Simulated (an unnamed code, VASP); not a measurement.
**Ti3AlN4: VASP beside the unnamed code**

```
Ti Al N
1.0
    -2.10613    2.10613    4.22044
     2.10613   -2.10613    4.22044
     2.10613    2.10613   -4.22044
Ti Al N
3 1 4
Direct
  0.75000 0.25000 0.50000
  0.25000 0.75000 0.50000
  0.50000 0.50000 0.00000
  0.00000 0.00000 0.00000
  0.50000 0.00000 0.50000
  0.00000 0.50000 0.50000
  0.23554 0.23554 0.00000
  0.76446 0.76446 0.00000
```

Alike in both runs: functional PBE; k mesh 12 × 12 × 12; occupations gaussian, width 0.1 eV; no spin polarisation.

The unnamed code relaxed the structure, and its values are those at the end. VASP's run is a single point on that final structure, the one shown.

|  | VASP | unnamed code |
| --- | --- | --- |
| version | VASP 6.6.1 | unnamed code |
| potentials or method | VASP PAW PBE potentials, release 64 (Ti_sv, Al, N) | scalar-relativistic, plane waves, PAW |
| plane-wave cutoff (eV) | 520 | 420 |
| valence electrons in the cell | 59 | 59 |

VASP gave:

| Quantity | Value |
| --- | --- |
| gap on the k mesh at the Fermi level (eV) | none |
| pressure (GPa) | 0.2 |
| rms of the force components (eV/Å) | 0.005 |

Q: Which values does the unnamed code return?

A: gap on the k mesh at the Fermi level (eV): none; pressure (GPa): 0.0; rms of the force components (eV/Å): 0.000.

A gap of «none» marks a metal or a gap that the smearing closes.

Time and hardware:

- unnamed code: 246 s of wall time on 1 thread of an Intel Xeon at 2.5 GHz (Skylake/Cascade Lake), started by `dft run input.yaml --threads 1 --pin off --max-ram 2560MiB --backend cpu --events-out ev --progress --plain --runs-dir out`.

Each run was timed once on a shared host, so it is rough. The unnamed code's time covers its whole relaxation, of 4 steps. The unnamed code was a development build.
